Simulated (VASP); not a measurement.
# W (Im-3m) in VASP: notebook

Runs on W. Level: PBE+D3(BJ). Tasks: relaxation of cell and atoms, single point.

Everything below comes from runs of VASP 6.6.1. Logs are shortened: lines on timing, memory, paths and dates and some standing lists are left out, and cuts for length are marked.

### Step 1. The cell of the first run

Symmetry: Im-3m, No. 229, cubic system. Conventional cell: a = 3.150 Å, b = 3.150 Å, c = 3.150 Å, α = 90.00°, β = 90.00°, γ = 90.00°. W (site symmetry m-3m) has 14 W at 2.73 to 3.15 Å within 3.6 Å.

### Step 2. Relaxation of cell and atoms, PBE+D3(BJ)

The input, INCAR:

```
  PREC = Accurate
  ENCUT = 500
  EDIFF = 1E-7
  ISMEAR = 0
  SIGMA = 0.1
  LREAL = F
  LASPH = T
  NELM = 120
  ALGO = Normal
  ISIF = 3
  LWAVE = F
  LCHARG = F
  GGA = PE
  IVDW = 12
  IBRION = 2
  NSW = 100
  EDIFFG = -0.002
  GGA_COMPAT = F
  NELMIN = 4
```

The input, KPOINTS:

```
regular mesh
0
Gamma
  18 18 18
```

The input, POSCAR:

```
W
1.0
   -1.5750000000      1.5750000000      1.5750000000
    1.5750000000     -1.5750000000      1.5750000000
    1.5750000000      1.5750000000     -1.5750000000
W
1
Direct
    0.0000000000      0.0000000000      0.0000000000
```

Potentials or basis: VASP PAW PBE potentials, release 64 (W_sv).

On the command line:

```console
$ cat potpaw_PBE.64/W_sv/POTCAR > POTCAR
$ mpirun -np 1 vasp_std > vasp.out
```

OUTCAR:

```text
PREC = Accurate
   ENCUT = 500
   EDIFF = 1E-7
   ISMEAR = 0
   LREAL = F
   LASPH = T
   NELM = 120
   ISIF = 3
   GGA = PE
   IVDW = 12
   IBRION = 2
   NSW = 100
   EDIFFG = -0.002
   NELMIN = 4
 IVDW          = 12

 ion  position               nearest neighbor table
   1  0.000  0.000  0.000-

  LATTYP: Found a body centered cubic cell.
 ALAT       =     3.1500000000

  Lattice vectors:

 A1 = (  -1.5750000000,   1.5750000000,   1.5750000000)
 A2 = (   1.5750000000,  -1.5750000000,   1.5750000000)
 A3 = (   1.5750000000,   1.5750000000,  -1.5750000000)

Analysis of symmetry for initial positions (statically):
=====================================================================
 Subroutine PRICEL returns:
 Original cell was already a primitive cell.

 Routine SETGRP: Setting up the symmetry group for a
 body centered cubic supercell.

 Subroutine GETGRP returns: Found 48 space group operations
 (whereof 48 operations were pure point group operations)
 out of a pool of 48 trial point group operations.

The static configuration has the point symmetry O_h .

Analysis of symmetry for dynamics (positions and initial velocities):
=====================================================================
 Subroutine PRICEL returns:
 Original cell was already a primitive cell.

 Routine SETGRP: Setting up the symmetry group for a
 body centered cubic supercell.

 Subroutine GETGRP returns: Found 48 space group operations
 (whereof 48 operations were pure point group operations)
 out of a pool of 48 trial point group operations.

The dynamic configuration has the point symmetry O_h .

 Subroutine INISYM returns: Found 48 space group operations
 (whereof 48 operations are pure point group operations),
 and found     1 'primitive' translations

----------------------------------------------------------------------------------------

                                     Primitive cell

  volume of cell :      15.6279

  direct lattice vectors                    reciprocal lattice vectors
    -1.575000000  1.575000000  1.575000000     0.000000000  0.317460317  0.317460317
     1.575000000 -1.575000000  1.575000000     0.317460317  0.000000000  0.317460317
     1.575000000  1.575000000 -1.575000000     0.317460317  0.317460317  0.000000000

  length of vectors
     2.727980022  2.727980022  2.727980022     0.448956686  0.448956686  0.448956686

  position of ions in fractional coordinates (direct lattice)
     0.000000000  0.000000000  0.000000000

  ion indices of the primitive-cell ions
   primitive index   ion index
                 1           1

----------------------------------------------------------------------------------------

 KPOINTS: regular mesh

Automatic generation of k-mesh.
 Grid dimensions read from file:
 generate k-points for:   18   18   18

 Generating k-lattice:

  Cartesian coordinates                     Fractional coordinates (reciprocal lattice)
     0.000000000  0.017636684  0.017636684     0.055555556  0.000000000  0.000000000
     0.017636684  0.000000000  0.017636684     0.000000000  0.055555556  0.000000000
     0.017636684  0.017636684  0.000000000     0.000000000  0.000000000  0.055555556

  Length of vectors
     0.024942038  0.024942038  0.024942038

  Shift w.r.t. Gamma in fractional coordinates (k-lattice)
     0.000000000  0.000000000  0.000000000

 Subroutine IBZKPT returns following result:
 ===========================================

 Found    195 irreducible k-points:

 Following reciprocal coordinates:
            Coordinates               Weight
  0.000000  0.000000  0.000000      1.000000
  0.055556  0.000000  0.000000     12.000000
  0.111111  0.000000  0.000000     12.000000
  0.166667  0.000000  0.000000     12.000000
  0.222222  0.000000  0.000000     12.000000
  0.277778  0.000000  0.000000     12.000000
[... 16 lines left out ...]
  0.333333  0.111111  0.000000     48.000000
  0.388889  0.111111 -0.000000     48.000000
 [... further k-points ...]
   k-points           NKPTS =    195   k-points in BZ     NKDIM =    195   number of bands    NBANDS=     11
   number of dos      NEDOS =    301   number of ions     NIONS =      1
   total plane-waves  NPLWV =   8000
   dimension x,y,z NGX =    20 NGY =   20 NGZ =   20
   dimension x,y,z NGXF=    40 NGYF=   40 NGZF=   40
   ions per type =               1
   NGX,Y,Z   is equivalent  to a cutoff of  12.19, 12.19, 12.19 a.u.
   NGXF,Y,Z  is equivalent  to a cutoff of  24.38, 24.38, 24.38 a.u.
 SYSTEM =  unknown system
   PREC   = accura    normal or accurate (medium, high low for compatibility)
   ISTART =      0    job   : 0-new  1-cont  2-samecut
   ICHARG =      2    charge: 1-file 2-atom 10-const
   ISPIN  =      1    spin polarized calculation?
   LNONCOLLINEAR =      F non collinear calculations
   LSORBIT =      F    spin-orbit coupling
   LASPH  =      T    aspherical Exc in radial PAW
   ENCUT  =  500.0 eV  36.75 Ry    6.06 a.u.   4.97  4.97  4.97*2*pi/ulx,y,z
   NELM   =    120;   NELMIN=  4; NELMDL= -5     # of ELM steps
   EDIFF  = 0.1E-06   stopping-criterion for ELM
   LREAL  =      F    real-space projection
   EDIFFG = -.2E-02   stopping-criterion for IOM
   NSW    =    100    number of steps for IOM
   IBRION =      2    ionic relax: 0-MD 1-quasi-New 2-CG
   NFREE  =      1    steps in history (QN), initial steepest desc. (CG)
   ISIF   =      3    stress and relaxation
   ISYM   =      2    0-nonsym 1-usesym 2-fastsym
   POTIM  = 0.5000    time-step for ionic-motion
   TEBEG  =    0.0;   TEEND  =   0.0 temperature during run
   PSTRESS=    0.0 pullay stress
   NELECT =      14.0000    total number of electrons
   NUPDOWN=      -1.0000    fix difference up-down
   EMIN   =  10.00;   EMAX   =-10.00  energy-range for DOS
   EFERMI =   0.00;   METHOD = LEGACY
   ISMEAR =     0;   SIGMA  =   0.10  broadening in eV -4-tet -1-fermi 0-gaus
   EFERMI_NEDOS =   21; number of points for ismear=-14 and -15
   IALGO  =     38    algorithm
   IMIX   =      4    mixing-type and parameters
     AMIX     =   0.40;   BMIX     =  1.00
     AMIX_MAG =   1.60;   BMIX_MAG =  1.00
  volume/ion in A,a.u.               =      15.63       105.46
  Fermi-wavevector in a.u.,A,eV,Ry     =   1.578157  2.982285 33.886404  2.490580
  Thomas-Fermi vector in A             =   2.678731
   LORBIT       =      0    0 simple, 1 ext, 2 COOP (PROOUT), +10 PAW based schemes
   GGA     = PE    functional components
   LHFCALC =     F    Hartree Fock is set to
   AEXX    =    0.0000 exact exchange contribution
   IVDW    =    12    specifies the selected vdW correction
   LEPSILON=     F    determine dielectric tensor
   LRPA    =     F    only Hartree local field effects (RPA)
 conjugate gradient relaxation of ions
 non-spin polarized calculation
 Gauss-broadening in eV      SIGMA  =   0.10
  energy-cutoff  :      500.00
  volume of cell :       15.63
 maximum number of plane-waves:       410
   NGX =  9   NGY =  9   NGZ =  9

--------------------------------------- Ionic step        1  -------------------------------------------

 number of electron      14.0000005 magnetization

 Free energy of the ion-electron system (eV)
  ---------------------------------------------------
  ext. energy  EPLUGINS =         0.00000000
  ---------------------------------------------------
  free energy    TOTEN  =       -12.93308643 eV

  energy without entropy =      -12.92968017  energy(sigma->0) =      -12.93138330

------------------------ aborting loop because EDIFF is reached ----------------------------------------

 Edisp (eV)   -0.70558

 E8    (eV) :    -0.3618

  FORCE on cell =-STRESS in cart. coord.  units (eV):
  Direction    XX          YY          ZZ          XY          YZ          ZX
  --------------------------------------------------------------------------------------
  -------------------------------------------------------------------------------------
  Total       0.34651     0.34651     0.34651     0.00000    -0.00000     0.00000
  in kB      35.52412    35.52412    35.52412     0.00000    -0.00000     0.00000
  external pressure =       35.52 kB  Pullay stress =        0.00 kB

 VOLUME and BASIS-vectors are now :
 -----------------------------------------------------------------------------
  energy-cutoff  :      500.00
  volume of cell :       15.63
      direct lattice vectors                 reciprocal lattice vectors
    -1.575000000  1.575000000  1.575000000     0.000000000  0.317460317  0.317460317
     1.575000000 -1.575000000  1.575000000     0.317460317  0.000000000  0.317460317
     1.575000000  1.575000000 -1.575000000     0.317460317  0.317460317  0.000000000
[... 79 lines left out ...]
 POSITION                                       TOTAL-FORCE (eV/Angst)
 -----------------------------------------------------------------------------------
      0.00000      0.00000     -0.00000        -0.000000      0.000000      0.000000
 -----------------------------------------------------------------------------------
    total drift:                                0.000000     -0.000000      0.000000

  FREE ENERGIE OF THE ION-ELECTRON SYSTEM (eV)
  ---------------------------------------------------
  free  energy   TOTEN  =       -13.6404989480 eV

  energy  without entropy=      -13.6370454993  energy(sigma->0) =      -13.63877222

--------------------------------------- Ionic step        4  -------------------------------------------

 number of electron      14.0000004 magnetization

 Free energy of the ion-electron system (eV)
  ---------------------------------------------------
  ext. energy  EPLUGINS =         0.00000000
  ---------------------------------------------------
  free energy    TOTEN  =       -12.94264192 eV

  energy without entropy =      -12.93918954  energy(sigma->0) =      -12.94091573

 E-fermi :  11.4922     XC(G=0): -13.6606

 val. band max:       11.4891430701   @ k =  -0.2778   0.3333   0.2222
 cond. band min:      11.5033732221   @ k =   0.5000   0.5000   0.2222
 fundamental gap:      0.0142301520
 Fermi energy:        11.4922089178

 k-point     1 :       0.0000    0.0000    0.0000
  band No.  band energies     occupation
      1     -62.6795      2.00000
      2     -26.2364      2.00000
      3     -26.2364      2.00000
      4     -26.2364      2.00000
      5       1.8381      2.00000
      6      10.2624      2.00000
      7      10.2624      2.00000
      8      10.2624      2.00000
      9      13.7673      0.00000
     10      13.7673      0.00000
     11      26.0202      0.00000

 k-point     2 :       0.0556    0.0000    0.0000
  band No.  band energies     occupation
      1     -62.6755      2.00000
      2     -26.2791      2.00000
      3     -26.2497      2.00000
      4     -26.2367      2.00000
      5       1.9887      2.00000
      6      10.1701      2.00000
      7      10.2419      2.00000
      8      10.4075      2.00000
      9      13.6175      0.00000
     10      13.7678      0.00000
     11      26.1503      0.00000
[... 295 lines left out ...]
 k-point    24 :       0.3889    0.1111   -0.0000
  band No.  band energies     occupation
      1     -62.5431      2.00000
      2     -27.4592      2.00000
      3     -26.6953      2.00000
      4     -26.3015      2.00000
      5       5.6383      2.00000
      6       8.0653      2.00000
      7      10.9106      2.00000
      8      13.5381      0.00000
      9      14.8771      0.00000
     10      17.9587      0.00000
     11      22.4731      0.00000

 [... further k-points ...]

------------------------ aborting loop because EDIFF is reached ----------------------------------------

 Edisp (eV)   -0.69786

 E8    (eV) :    -0.3578

  FORCE on cell =-STRESS in cart. coord.  units (eV):
  Direction    XX          YY          ZZ          XY          YZ          ZX
  --------------------------------------------------------------------------------------
  -------------------------------------------------------------------------------------
  Total       0.00197     0.00197     0.00197     0.00000     0.00000     0.00000
  in kB       0.19982     0.19982     0.19982     0.00000     0.00000     0.00000
  external pressure =        0.20 kB  Pullay stress =        0.00 kB

 VOLUME and BASIS-vectors are now :
 -----------------------------------------------------------------------------
  energy-cutoff  :      500.00
  volume of cell :       15.80
      direct lattice vectors                 reciprocal lattice vectors
    -1.580602840  1.580602840  1.580602840     0.000000000  0.316335000  0.316335000
     1.580602840 -1.580602840  1.580602840     0.316335000  0.000000000  0.316335000
     1.580602840  1.580602840 -1.580602840     0.316335000  0.316335000  0.000000000

 POSITION                                       TOTAL-FORCE (eV/Angst)
 -----------------------------------------------------------------------------------
      0.00000      0.00000     -0.00000         0.000000     -0.000000      0.000000
 -----------------------------------------------------------------------------------
    total drift:                                0.000000     -0.000000      0.000000

  FREE ENERGIE OF THE ION-ELECTRON SYSTEM (eV)
  ---------------------------------------------------
  free  energy   TOTEN  =       -13.6404995259 eV

  energy  without entropy=      -13.6370471479  energy(sigma->0) =      -13.63877334

 reached required accuracy - stopping structural energy minimisation
```

It took 77 s on 1 thread of Intel Xeon 8481C, shared host; peak memory 0.16 GiB.

What came out:

| Property | Result |
| --- | --- |
| Free energy | -13.6405 eV |
| Relaxed volume | 15.80 Å³/atom |
| Relaxed cell | a = 2.738 Å, b = 2.738 Å, c = 2.738 Å, α = 109.47°, β = 109.47°, γ = 109.47° |
| Space group after relaxing (to 0.1 Å) | Im-3m (No. 229) |
| Energy gained by relaxing | 1.8 meV/atom |
| Ionic steps | 4 |
| Pressure after relaxing | 0.0 GPa |
| Band gap on the k mesh | zero (bands 7 and 8 overlap by 6.43 eV) |
| Dispersion energy per atom | -0.698 eV |

Step by step:
| step | energy change (eV) | largest force (eV/Å) | pressure (GPa) | volume (Å³) |
| --- | --- | --- | --- | --- |
| 1 | 0.0000 | 0.0000 | 3.55 | 15.63 |
| 2 | 0.0218 | 0.0000 | -11.62 | 16.42 |
| 3 | -0.0018 | 0.0000 | -0.05 | 15.80 |
| 4 | -0.0018 | 0.0000 | 0.02 | 15.80 |

Final structure:
```yaml
crystal:
  lattice:
    - [-1.58060, 1.58060, 1.58060]
    - [1.58060, -1.58060, 1.58060]
    - [1.58060, 1.58060, -1.58060]
  atoms:
    - { symbol: W, position: [0.00000, 0.00000, 0.00000] }
```

Caveat: spin-orbit coupling is left out, which moves the levels of the heavy elements.

### Step 3. Single point, PBE+D3(BJ)

This run uses another cell than the first one, of 15.77 Å³/atom.

The input, INCAR:

```
SYSTEM = W
ALGO = Normal ; EDIFF = 1E-6
ENCUT = 500 ; GGA = PE
GGA_COMPAT = .FALSE. ; ISIF = 2
ISMEAR = 0 ; IVDW = 12
LASPH = .TRUE. ; LCHARG = .FALSE.
LREAL = .FALSE. ; LWAVE = .FALSE.
NBANDS = 13 ; NELM = 120
PREC = Accurate ; SIGMA = 0.1
```

The input, KPOINTS:

```
k-points
0
G
  18 18 18
  0 0 0
```

The input, POSCAR:

```
W
1.0
   -1.5797573811      1.5797573811      1.5797573811
    1.5797573811     -1.5797573811      1.5797573811
    1.5797573811      1.5797573811     -1.5797573811
W
1
Direct
    0.0000000000      0.0000000000      0.0000000000
```

Potentials or basis: VASP PAW PBE potentials, release 64 (W_sv).

On the command line:

```console
$ cat potpaw_PBE.64/W_sv/POTCAR > POTCAR
$ mpirun -np 1 vasp_std > vasp.out
```

Run time: 20 s. Hardware: 1 thread of Intel Xeon (Emerald Rapids), shared host; peak memory 0.16 GiB.

Results (log left out):

| Property | Result |
| --- | --- |
| Free energy | -13.6406 eV |
| Pressure | 0.5 GPa |
| Band gap on the k mesh | zero (bands 7 and 8 overlap by 6.44 eV) |
| Dispersion energy per atom | -0.699 eV |

Levels at points of the mesh, in eV from the Fermi level:
```tsv
k point	band 3	band 4	band 5	band 6	band 7	band 8	band 9	band 10	band 11	band 12
(0.00, 0.00, 0.00)	-37.72	-37.72	-9.66	-1.23	-1.23	-1.23	2.28	2.28	14.53	14.53
(0.50, 0.00, 0.00)	-38.15	-37.73	-6.31	-3.59	0.70	2.18	3.16	6.20	11.17	11.50
(0.50, 0.50, 0.50)	-38.64	-38.64	-5.87	-5.87	5.21	5.21	5.21	8.29	8.29	8.29
```

Caveat: spin-orbit coupling is left out, which moves the levels of the heavy elements.
